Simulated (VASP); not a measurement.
# Si20BH8Cl3 in VASP: further runs

The runs below take Si20BH8Cl3 through single point, with PBE+D3(BJ).

All numbers are computed with VASP 6.6.1; they aren't measurements. Logs are shortened: lines on timing, memory, paths and dates and some standing lists are left out, and cuts for length are marked.

**1. The cell of the first run**

The cell holds a slab with vacuum, 32 atoms: a = 7.679 Å, b = 7.679 Å, c = 21.256 Å, α = 90.00°, β = 90.00°, γ = 90.00°.

**2. Single point, PBE+D3(BJ)**

The input, INCAR:

```
PREC = Accurate ; ENCUT = 420
EDIFF = 1E-6 ; ISMEAR = -1
SIGMA = 0.02 ; LREAL = Auto
LASPH = True ; NELM = 120
ALGO = Normal ; ISIF = 2
LWAVE = False ; LCHARG = False
GGA = PE ; IVDW = 12
NBANDS = 78 ; GGA_COMPAT = False
NELMDL = -8
```

The input, KPOINTS:

```
Automatic mesh
0
Gamma
  1 1 1
```

The input, POSCAR:

```
Si20BH8Cl3
1.0
    7.6791800000      0.0000000000      0.0000000000
    0.0000000000      7.6791800000      0.0000000000
    0.0000000000      0.0000000000     21.2555000000
H Si B Cl
8 20 1 3
Direct
    0.4093926695      0.0000000000      0.0470466468
    0.0906086327      0.0000000000      0.0470466468
    0.9093939718      0.0000000000      0.0470466468
    0.5906099349      0.0000000000      0.0470466468
    0.4093926695      0.5000013022      0.0470466468
    0.0906086327      0.5000013022      0.0470466468
    0.9093939718      0.5000013022      0.0470466468
    0.5906099349      0.5000013022      0.0470466468
    0.2500006511      0.0000000000      0.0877655195
    0.7500019533      0.0000000000      0.0877655195
    0.2500006511      0.5000013022      0.0877655195
    0.7500019533      0.5000013022      0.0877655195
    0.2495709177      0.2544282072      0.1467526052
    0.7503795978      0.2556783407      0.1466114653
    0.2501308733      0.7412119523      0.1486579944
    0.7499498644      0.7412249745      0.1483521912
   -0.0000130222      0.2635698082      0.2019806638
    0.5002487245      0.2635437638      0.2027428195
   -0.0004818223      0.7535830649      0.2090329562
    0.5004440578      0.7532054204      0.2091223448
    0.0013152446      0.0097406233      0.2643456988
    0.4967327241      0.0080086676      0.2654842276
    0.0007032001      0.5004961467      0.2743431112
    0.4994153022      0.5013295690      0.2754251841
    0.2484510065      0.0784719202      0.3225376961
    0.7489080865      0.0812847205      0.3180917880
    0.2493625621      0.3454405288      0.2824022018
    0.7504577312      0.3482533291      0.2823739738
   -0.0001172000      0.7405478189      0.4231987015
   -0.1144523243      0.9399310864      0.4120298276
   -0.1207029917      0.5499285080      0.4083131425
    0.2257142039      0.7404696856      0.4088541789
```

Potentials or basis: VASP PAW PBE potentials, release 64 (H, Si, B, Cl).

On the command line:

```
$ cat potpaw_PBE.64/H/POTCAR potpaw_PBE.64/Si/POTCAR potpaw_PBE.64/B/POTCAR potpaw_PBE.64/Cl/POTCAR > POTCAR
$ mpirun -np 1 vasp_gam > vasp.out
```

OUTCAR:

```text
PREC = Accurate
   ENCUT = 420
   EDIFF = 1E-6
   ISMEAR = -1
   LREAL = Auto
   LASPH = True
   NELM = 120
   ISIF = 2
   GGA = PE
   IVDW = 12
   NELMDL = -8
 IVDW          = 12

 ion  position               nearest neighbor table
   1  0.409  0.000  0.047-   9 1.50
   2  0.091  0.000  0.047-   9 1.50
   3  0.909  0.000  0.047-  10 1.50
   4  0.591  0.000  0.047-  10 1.50
   5  0.409  0.500  0.047-  11 1.50
   6  0.091  0.500  0.047-  11 1.50
   7  0.909  0.500  0.047-  12 1.50
   8  0.591  0.500  0.047-  12 1.50
   9  0.250  0.000  0.088-   1 1.50   2 1.50  13 2.32  15 2.37
  10  0.750  0.000  0.088-   4 1.50   3 1.50  14 2.33  16 2.37
  11  0.250  0.500  0.088-   5 1.50   6 1.50  15 2.26  13 2.26
  12  0.750  0.500  0.088-   8 1.50   7 1.50  14 2.25  16 2.26
  13  0.250  0.254  0.147-  17 2.25  18 2.26  11 2.26   9 2.32  27 2.97
  14  0.750  0.256  0.147-  17 2.25  12 2.25  18 2.26  10 2.33  28 2.97
  15  0.250  0.741  0.149-  11 2.26  20 2.31  19 2.32   9 2.37
  16  0.750  0.741  0.148-  12 2.26  19 2.31  20 2.31  10 2.37
  17  1.000  0.264  0.202-  13 2.25  14 2.25  21 2.36  23 2.38  27 2.64  28 2.65
  18  0.500  0.264  0.203-  14 2.26  13 2.26  22 2.37  24 2.39  27 2.64  28 2.64
  19  1.000  0.754  0.209-  21 2.29  16 2.31  15 2.32  23 2.39
  20  0.500  0.753  0.209-  22 2.29  16 2.31  15 2.31  24 2.39
  21  0.001  0.010  0.264-  19 2.29  26 2.32  25 2.33  17 2.36
  22  0.497  0.008  0.265-  20 2.29  26 2.31  25 2.32  18 2.37
  23  0.001  0.500  0.274-  28 2.26  27 2.26  17 2.38  19 2.39
  24  0.499  0.501  0.275-  28 2.26  27 2.27  18 2.39  20 2.39
  25  0.248  0.078  0.323-  27 2.22  22 2.32  21 2.33
  26  0.749  0.081  0.318-  28 2.19  22 2.31  21 2.32  30 2.50
  27  0.249  0.345  0.282-  25 2.22  23 2.26  24 2.27  18 2.64  17 2.64  13 2.97
  28  0.750  0.348  0.282-  26 2.19  23 2.26  24 2.26  18 2.64  17 2.65  14 2.97
  29  1.000  0.741  0.423-  31 1.76  32 1.76  30 1.78
  30  0.886  0.940  0.412-  29 1.78  26 2.50
  31  0.879  0.550  0.408-  29 1.76
  32  0.226  0.740  0.409-  29 1.76

  LATTYP: Found a simple tetragonal cell.
 ALAT       =     7.6791800000
 C/A-ratio  =     2.7679387643

  Lattice vectors:

 A1 = (   7.6791800000,   0.0000000000,   0.0000000000)
 A2 = (   0.0000000000,   7.6791800000,   0.0000000000)
 A3 = (   0.0000000000,   0.0000000000,  21.2555000000)

Analysis of symmetry for initial positions (statically):
=====================================================================
 Subroutine PRICEL returns:
 Original cell was already a primitive cell.

 Routine SETGRP: Setting up the symmetry group for a
 simple tetragonal supercell.

 Subroutine GETGRP returns: Found  1 space group operations
 (whereof  1 operations were pure point group operations)
 out of a pool of 16 trial point group operations.

The static configuration has the point symmetry C_1 .

Analysis of symmetry for dynamics (positions and initial velocities):
=====================================================================
 Subroutine PRICEL returns:
 Original cell was already a primitive cell.

 Routine SETGRP: Setting up the symmetry group for a
 simple tetragonal supercell.

 Subroutine GETGRP returns: Found  1 space group operations
 (whereof  1 operations were pure point group operations)
 out of a pool of 16 trial point group operations.

The dynamic configuration has the point symmetry C_1 .

 Subroutine INISYM returns: Found  1 space group operations
 (whereof  1 operations are pure point group operations),
 and found     1 'primitive' translations

----------------------------------------------------------------------------------------

                                     Primitive cell

  volume of cell :    1253.4327

  direct lattice vectors                    reciprocal lattice vectors
     7.679180000  0.000000000  0.000000000     0.130222237  0.000000000  0.000000000
     0.000000000  7.679180000  0.000000000     0.000000000  0.130222237  0.000000000
     0.000000000  0.000000000 21.255500000     0.000000000  0.000000000  0.047046647

  length of vectors
     7.679180000  7.679180000 21.255500000     0.130222237  0.130222237  0.047046647

  position of ions in fractional coordinates (direct lattice)
     0.409392670  0.000000000  0.047046647
     0.090608633  0.000000000  0.047046647
     0.909393972  0.000000000  0.047046647
     0.590609935  0.000000000  0.047046647
     0.409392670  0.500001302  0.047046647
     0.090608633  0.500001302  0.047046647
[... 24 lines left out ...]
     0.879297008  0.549928508  0.408313142
     0.225714204  0.740469686  0.408854179

  ion indices of the primitive-cell ions
   primitive index   ion index
                 1           1
                 2           2
                 3           3
                 4           4
                 5           5
                 6           6
[... 24 lines left out ...]
                31          31
                32          32

----------------------------------------------------------------------------------------

 KPOINTS: Automatic mesh

Automatic generation of k-mesh.
 Grid dimensions read from file:
 generate k-points for:    1    1    1

 Generating k-lattice:

  Cartesian coordinates                     Fractional coordinates (reciprocal lattice)
     0.130222237  0.000000000  0.000000000     1.000000000  0.000000000  0.000000000
     0.000000000  0.130222237  0.000000000     0.000000000  1.000000000  0.000000000
     0.000000000  0.000000000  0.047046647     0.000000000  0.000000000  1.000000000

  Length of vectors
     0.130222237  0.130222237  0.047046647

  Shift w.r.t. Gamma in fractional coordinates (k-lattice)
     0.000000000  0.000000000  0.000000000

 Subroutine IBZKPT returns following result:
 ===========================================

 Found      1 irreducible k-points:

 Following reciprocal coordinates:
            Coordinates               Weight
  0.000000  0.000000  0.000000      1.000000
   k-points           NKPTS =      1   k-points in BZ     NKDIM =      1   number of bands    NBANDS=     78
   number of dos      NEDOS =    301   number of ions     NIONS =     32
   total plane-waves  NPLWV = 419904
   dimension x,y,z NGX =    54 NGY =   54 NGZ =  144
   dimension x,y,z NGXF=   108 NGYF=  108 NGZF=  288
   ions per type =               8  20   1   3
   NGX,Y,Z   is equivalent  to a cutoff of  11.69, 11.69, 11.26 a.u.
   NGXF,Y,Z  is equivalent  to a cutoff of  23.38, 23.38, 22.53 a.u.
 SYSTEM =  unknown system
   PREC   = accura    normal or accurate (medium, high low for compatibility)
   ISTART =      0    job   : 0-new  1-cont  2-samecut
   ICHARG =      2    charge: 1-file 2-atom 10-const
   ISPIN  =      1    spin polarized calculation?
   LNONCOLLINEAR =      F non collinear calculations
   LSORBIT =      F    spin-orbit coupling
   LASPH  =      T    aspherical Exc in radial PAW
   ENCUT  =  420.0 eV  30.87 Ry    5.56 a.u.  12.83 12.83 35.52*2*pi/ulx,y,z
   NELM   =    120;   NELMIN=  2; NELMDL= -8     # of ELM steps
   EDIFF  = 0.1E-05   stopping-criterion for ELM
   LREAL  =      T    real-space projection
   EDIFFG = 0.1E-04   stopping-criterion for IOM
   NSW    =      0    number of steps for IOM
   IBRION =     -1    ionic relax: 0-MD 1-quasi-New 2-CG
   NFREE  =      0    steps in history (QN), initial steepest desc. (CG)
   ISIF   =      2    stress and relaxation
   ISYM   =      2    0-nonsym 1-usesym 2-fastsym
   POTIM  = 0.5000    time-step for ionic-motion
   TEBEG  =    0.0;   TEEND  =   0.0 temperature during run
   PSTRESS=    0.0 pullay stress
   NELECT =     112.0000    total number of electrons
   NUPDOWN=      -1.0000    fix difference up-down
   EMIN   =  10.00;   EMAX   =-10.00  energy-range for DOS
   EFERMI =   0.00;   METHOD = LEGACY
   ISMEAR =    -1;   SIGMA  =   0.02  broadening in eV -4-tet -1-fermi 0-gaus
   EFERMI_NEDOS =   21; number of points for ismear=-14 and -15
   IALGO  =     38    algorithm
   IMIX   =      4    mixing-type and parameters
     AMIX     =   0.40;   BMIX     =  1.00
     AMIX_MAG =   1.60;   BMIX_MAG =  1.00
  volume/ion in A,a.u.               =      39.17       264.33
  Fermi-wavevector in a.u.,A,eV,Ry     =   0.731892  1.383076  7.288183  0.535666
  Thomas-Fermi vector in A             =   1.824221
   LORBIT       =      0    0 simple, 1 ext, 2 COOP (PROOUT), +10 PAW based schemes
   GGA     = PE    functional components
   LHFCALC =     F    Hartree Fock is set to
   AEXX    =    0.0000 exact exchange contribution
   IVDW    =    12    specifies the selected vdW correction
   LEPSILON=     F    determine dielectric tensor
   LRPA    =     F    only Hartree local field effects (RPA)
 non-spin polarized calculation
  energy-cutoff  :      420.00
  volume of cell :     1253.43
 maximum number of plane-waves:     12250
 NGX is ok and might be reduce to    50
   NGX = 25   NGY = 25   NGZ = 71

 number of electron     112.0000005 magnetization

 Free energy of the ion-electron system (eV)
  ---------------------------------------------------
  ext. energy  EPLUGINS =         0.00000000
  ---------------------------------------------------
  free energy    TOTEN  =      -136.66683647 eV

  energy without entropy =     -136.66683647  energy(sigma->0) =     -136.66683647

 E-fermi :  -0.4919     XC(G=0):  -4.3232

 val. band max:       -0.9460508753   @ k =   0.0000   0.0000   0.0000
 cond. band min:      -0.0290440136   @ k =   0.0000   0.0000   0.0000
 fundamental gap:      0.9170068617
 Fermi energy:        -0.4919002594

 k-point     1 :       0.0000    0.0000    0.0000
  band No.  band energies     occupation
      1     -18.7980      2.00000
      2     -17.6851      2.00000
      3     -17.5308      2.00000
      4     -12.9229      2.00000
      5     -11.3535      2.00000
      6     -10.8220      2.00000
[... 60 lines left out ...]
     67       1.7492      0.00000
     68       2.2125      0.00000
 [bands above 68 left out]

------------------------ aborting loop because EDIFF is reached ----------------------------------------

 Edisp (eV)   -5.89993

 E8    (eV) :    -2.4287

  FORCE on cell =-STRESS in cart. coord.  units (eV):
  Direction    XX          YY          ZZ          XY          YZ          ZX
  --------------------------------------------------------------------------------------
  -------------------------------------------------------------------------------------
  Total      50.88590    16.61948     6.07737    -1.08467    -1.18042     0.29979
  in kB      65.04397    21.24355     7.76828    -1.38646    -1.50885     0.38321
  external pressure =       31.35 kB  Pullay stress =        0.00 kB

 VOLUME and BASIS-vectors are now :
 -----------------------------------------------------------------------------
  energy-cutoff  :      420.00
  volume of cell :     1253.43
      direct lattice vectors                 reciprocal lattice vectors
     7.679180000  0.000000000  0.000000000     0.130222237  0.000000000  0.000000000
     0.000000000  7.679180000  0.000000000     0.000000000  0.130222237  0.000000000
     0.000000000  0.000000000 21.255500000     0.000000000  0.000000000  0.047046647

 POSITION                                       TOTAL-FORCE (eV/Angst)
 -----------------------------------------------------------------------------------
      3.14380      0.00000      1.00000        -0.828769     -0.006874      0.056135
      0.69580      0.00000      1.00000         0.829896      0.020185      0.079720
      6.98340      0.00000      1.00000        -0.838213      0.031754      0.073213
      4.53540      0.00000      1.00000         0.819196      0.023070      0.068659
      3.14380      3.83960      1.00000        -0.947916      0.058254      0.039187
      0.69580      3.83960      1.00000         0.963520      0.048985      0.050134
[... 24 lines left out ...]
      6.75228      4.22300      8.67890         0.100666      0.130478      1.009283
      1.73330      5.68620      8.69040        -0.090615     -0.336456      0.550026
 -----------------------------------------------------------------------------------
    total drift:                               -0.001638     -0.000413      0.002807

  FREE ENERGIE OF THE ION-ELECTRON SYSTEM (eV)
  ---------------------------------------------------
  free  energy   TOTEN  =      -142.5667631449 eV

  energy  without entropy=     -142.5667631447  energy(sigma->0) =     -142.56676314
```

Run time: 4.9 min. Hardware: 1 thread of Intel Xeon 8481C, shared host; peak memory 0.79 GiB.

What came out:

| Quantity | Value |
| --- | --- |
| Free energy | -142.5668 eV |
| Largest force | 1.668 eV/Å |
| Band gap on the k mesh | 0.92 eV |
| Dispersion energy per atom | -0.184 eV |

Forces in eV/Å, atoms in the order of the input:
```
H   -0.829 -0.007  0.056
H    0.830  0.020  0.080
H   -0.838  0.032  0.073
H    0.819  0.023  0.069
H   -0.948  0.058  0.039
H    0.964  0.049  0.050
H   -0.953  0.052  0.047
H    0.945  0.079  0.017
Si   0.039 -0.337 -0.073
Si  -0.002 -0.319 -0.054
Si   0.016 -0.168 -1.108
Si  -0.053 -0.131 -1.247
Si   0.043 -0.362  0.256
Si   0.007 -0.343  0.288
Si  -0.013  0.968  0.290
Si   0.010  1.007  0.303
Si   0.022 -0.403  0.218
Si   0.025 -0.421  0.394
Si  -0.003 -0.671  0.474
Si  -0.017 -0.702  0.473
Si   0.017  0.568  0.014
Si  -0.117  0.423  0.268
Si   0.091  0.377 -0.667
Si  -0.086  0.468 -0.344
Si  -0.065 -0.607 -0.058
Si  -0.031 -0.766 -0.843
Si  -0.010  0.765 -0.339
Si  -0.037  1.056 -0.595
B   -0.006 -0.035 -1.235
Cl   0.169 -0.468  1.592
Cl   0.101  0.130  1.009
Cl  -0.091 -0.336  0.550
```

Caveat: the k points lie up to 0.82 Å⁻¹ apart, too coarse for converged energies, forces and pressures; there is no dipole correction, which matters where the two faces differ.

[end of part 1 of 2]
